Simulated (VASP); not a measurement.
A run of VASP 6.6.1 is set up as follows.

File INCAR:

```
  PREC = Accurate
  ENCUT = 520
  EDIFF = 1E-7
  ISMEAR = 0
  SIGMA = 0.05
  LREAL = F
  LASPH = T
  NELM = 100
  ALGO = Normal
  ISIF = 2
  LWAVE = F
  LCHARG = F
  LDIPOL = T
  IDIPOL = 3
  DIPOL = 0.5 0.5 0.402
  GGA = PE
  IVDW = 12
  NBANDS = 35
```

The input KPOINTS:

```
Automatic mesh
0
Gamma
  9 9 1
```

Contents of POSCAR:

```
Te2Mo
1.0
    3.5038816881      0.0000000000      0.0000000000
   -1.7519408440      3.0344505538      0.0000000000
    0.0000000000      0.0000000000     24.7677198395
Te Mo
4 2
Direct
    0.3333333333      0.6666666667      0.1816881017
    0.3333333333      0.6666666667      0.3284056818
    0.5000000000      1.0000000000      0.4749674171
    0.5000000000      1.0000000000      0.6216849972
    0.6666666667      0.3333333333      0.2550468917
    0.8333333333      0.6666666667      0.5483262072
```

Potentials or basis: VASP PAW PBE potentials, release 64 (Te, Mo_sv).

Launch:

```console
$ cat potpaw_PBE.64/Te/POTCAR potpaw_PBE.64/Mo_sv/POTCAR > POTCAR
$ mpirun -np 1 vasp_std > vasp.out
```

(1) Estimate the largest force.

(2) What does it give for the band gap on the k mesh?

## Answers

(1) 0.101 eV/Å.

(2) 1.09 eV (least direct gap 1.15 eV).

Caveat: the cell differs from its parent crystal (layers slid over each other); spin-orbit coupling is left out, which moves the levels of the heavy elements.

Timing: the PBE+D3(BJ) single point behind this (6 atoms in its input) took 4.8 min of wall time on one MPI rank of Intel Xeon 6975P-C (Granite Rapids). The host was shared with other jobs.
